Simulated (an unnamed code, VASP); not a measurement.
## One calculation of Ti7W, two programs

```
CELL_PARAMETERS angstrom
0.00000 4.07780 4.07780
4.07780 0.00000 4.07780
4.07780 4.07780 0.00000
ATOMIC_POSITIONS crystal
Ti 0.00000 0.00000 0.00000
Ti 0.24901 0.75099 0.75099
Ti 0.75099 0.24901 0.24901
Ti 0.75099 0.24901 0.75099
Ti 0.24901 0.75099 0.24901
Ti 0.75099 0.75099 0.24901
Ti 0.24901 0.24901 0.75099
W 0.50000 0.50000 0.50000
```

Alike in both runs: task relaxation of cell and atoms; functional PBE; k mesh 4 × 4 × 4; occupations gaussian, width 0.1 eV; no spin polarisation.

|  | VASP | unnamed code |
| --- | --- | --- |
| version | VASP 6.6.1 | unnamed code |
| potentials or method | VASP PAW PBE potentials, release 64 (Ti_sv, W_sv) | scalar-relativistic, plane waves, PAW |
| plane-wave cutoff (eV) | 600 | 420 |
| valence electrons in the cell | 98 | 98 |

|  | VASP | unnamed code | unnamed code less VASP |
| --- | --- | --- | --- |
| gap on the k mesh at the Fermi level, each at its own relaxed structure (eV) | none | none | - |
| relaxed volume (Å³/atom) | 27.30 | 27.51 | +0.211 |
| relaxed length of the cell vector where the two differ most in proportion (Å) | 6.760 | 6.777 | +0.0174 |

A gap of «none» marks a metal or a gap that the smearing closes.

Neither program's run includes spin-orbit coupling. Noted on VASP's run: the volume moved by over 15 %.

Cost of the runs:

- unnamed code: 16 s of wall time on 1 thread of an AMD EPYC 9R05 (Zen 5), started by `dft run input.yaml --threads 1 --pin off --max-ram 2560MiB --backend cpu --events-out ev --progress --plain --runs-dir out`.

Each run was timed once on a shared host, so it is rough. The unnamed code's time covers its whole relaxation, of 10 steps. The unnamed code was a development build. These times show the scale of the cost.
